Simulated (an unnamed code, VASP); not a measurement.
**MnS, level by level in two programs**

```
Mn S
1.0
     0.00000    2.55133    2.55133
     2.55133    0.00000    2.55133
     2.55133    2.55133    0.00000
Mn S
1 1
Direct
  0.00000 0.00000 0.00000
  0.50000 0.50000 0.50000
```

Single points on this cell with VASP 6.6.1 and the unnamed code. Each row is one pair of runs. Alike in all rows: spin: collinear, typed start; k mesh: 9 × 9 × 9; smearing: fermi-dirac, width 0.05 eV.

| level | VASP's potentials, cutoff | unnamed code's potentials, cutoff | gap on the k mesh at the Fermi level (eV), VASP | gap on the k mesh at the Fermi level (eV), the unnamed code | pressure (GPa), VASP | pressure (GPa), the unnamed code | net moment per atom (μB), VASP | net moment per atom (μB), the unnamed code |
| --- | --- | --- | --- | --- | --- | --- | --- | --- |
| RPBE | VASP PAW PBE potentials, release 64 (Mn_pv, S), 520 eV | unnamed-code PAW, 420 eV | none | none | 4.4 | 4.4 | 2.31 | 2.31 |
| PBE exchange alone | VASP PAW PBE potentials, release 64 (Mn_pv, S), 520 eV | unnamed-code PAW, 420 eV | none | none | 18.5 | 18.6 | 2.37 | 2.37 |
| LDA | VASP PAW LDA potentials, release 64 (Mn_pv, S), 520 eV | unnamed-code PAW, 420 eV | none | none | -11.3 | -10.0 | 2.12 | 2.17 |
| r2SCAN | VASP PAW PBE potentials, release 64 (Mn_pv, S), 520 eV | unnamed-code PAW, 500 eV | none | none | 5.1 | 5.1 | 2.44 | 2.44 |

Pressure (GPa): the two programs differ by at most 1.28; net moment per atom (μB): the two programs differ by at most 0.056.

VASP's potentials hold 19 valence electrons a cell and the unnamed code's 21, so a difference there can come from the potentials and not from the codes.

A gap of «none» marks a metal or a gap that the smearing closes.

Noted on the unnamed code's runs: the magnetic or orbital state may not be the lowest.

Wall times: LDA single point in the unnamed code, 1.8 s on 2 threads; r2SCAN single point in the unnamed code, 7.4 s on 2 threads. Between them, the runs used 1 to 2 threads of Arm Neoverse V1 or virtual AMD Turin. The hosts were shared with other jobs. The unnamed code was a development build.
